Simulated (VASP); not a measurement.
Here is a VASP 6.6.1 calculation.

File INCAR:

```
ALGO     = Normal         # electronic algorithm
DIPOL    = 0.5 0.5 0.358
EDIFF    = 1E-6           # SCF threshold, eV
ENCUT    = 400            # plane-wave cutoff, eV
GGA      = PE             # functional
GGA_COMPAT= False        
IDIPOL   = 3            
ISIF     = 2              # what is computed and relaxed
ISMEAR   = 0              # smearing method
IVDW     = 12             # dispersion correction
LASPH    = True           # aspherical terms in the spheres
LCHARG   = True           # write CHGCAR
LDIPOL   = True         
LELF     = True           # ELF
LREAL    = False          # projectors in reciprocal space
LVACPOTAV= True         
LVHAR    = True         
LWAVE    = False          # write WAVECAR
NBANDS   = 16             # bands
NELM     = 120            # most SCF steps
NELMDL   = -8           
PREC     = Accurate       # precision mode
SIGMA    = 0.05           # smearing width, eV
```

Contents of KPOINTS:

```
k-points
0
Gamma
  9 9 1
```

File POSCAR:

```
AlP
1.0
    3.9263055728      0.0000000000      0.0000000000
   -1.9631527864      3.4002803691      0.0000000000
    0.0000000000      0.0000000000     17.5175036457
Al P
2 2
Direct
    0.3333333333      0.6666666667      0.2855223931
    0.3333333333      1.0000000000      0.4298643907
    0.6666666667      0.3333333333      0.2568859177
    0.0000000000      1.3333333333      0.4585255620
```

Potentials or basis: VASP PAW PBE potentials, release 64 (Al, P).

The run is started by

```console
$ cat potpaw_PBE.64/Al/POTCAR potpaw_PBE.64/P/POTCAR > POTCAR
$ mpirun -np 1 vasp_std > vasp.out
```

Problem. Estimate the band gap on the k mesh.

Solution. 0.26 eV (least direct gap 0.28 eV).

Problem. Estimate the largest force.

Solution. 0.652 eV/Å.

Problem. Estimate the dispersion energy per atom.

Solution. -0.203 eV.

Forces in eV/Å, atoms in the order of the input:
```
Al   0.043 -0.385  0.004
Al  -0.043  0.385 -0.003
P   -0.520 -0.393 -0.001
P    0.520  0.393  0.000
```

Caveat: the cell differs from its parent crystal (layers slid over each other, then relaxed in part).

Timing: the PBE+D3(BJ) single point behind this (4 atoms in its input) took 4.3 min on one MPI rank of Intel Xeon 8259CL. The host was shared with other jobs.
